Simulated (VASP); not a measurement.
Input of a VASP 6.6.1 run:

The input INCAR:

```
PREC     = Accurate       # precision mode
ENCUT    = 520            # plane-wave cutoff, eV
EDIFF    = 1E-8           # SCF threshold, eV
ISMEAR   = -1             # smearing method
SIGMA    = 0.15           # smearing width, eV
LREAL    = False          # projectors in reciprocal space
LASPH    = True           # aspherical terms in the spheres
NELM     = 100            # most SCF steps
ALGO     = Normal         # electronic algorithm
ISIF     = 2              # what is computed and relaxed
LWAVE    = False          # write WAVECAR
LCHARG   = False          # write CHGCAR
GGA      = PE             # functional
IBRION   = 8              # ionic algorithm
NSW      = 1              # ionic steps
```

The input KPOINTS:

```
Automatic mesh
0
Gamma
  10 10 10
```

POSCAR

```
SrCd
1.0
    4.0770115468      0.0000000000      0.0000000000
    0.0000000000      4.0770115468      0.0000000000
    0.0000000000      0.0000000000      4.0770115468
Sr Cd
1 1
Direct
    0.5000000000      0.5000000000      0.5000000000
    0.0000000000      0.0000000000      0.0000000000
```

Potentials or basis: VASP PAW PBE potentials, release 64 (Sr_sv, Cd).

Launch:

```console
$ cat potpaw_PBE.64/Sr_sv/POTCAR potpaw_PBE.64/Cd/POTCAR > POTCAR
$ mpirun -np 1 vasp_std > vasp.out
```

**Question.** What does it give for the highest phonon frequency at Γ?

**Answer.** 97 cm⁻¹.

Phonon frequencies in cm⁻¹ (negative: imaginary):
```
              q point     frequencies
(0.000, 0.000, 0.000)  0 0 0 97 97 97
```

The PBE phonon run behind this took 8.8 min on one MPI rank of Intel Xeon Platinum 8375C (Ice Lake). The host was shared with other jobs.
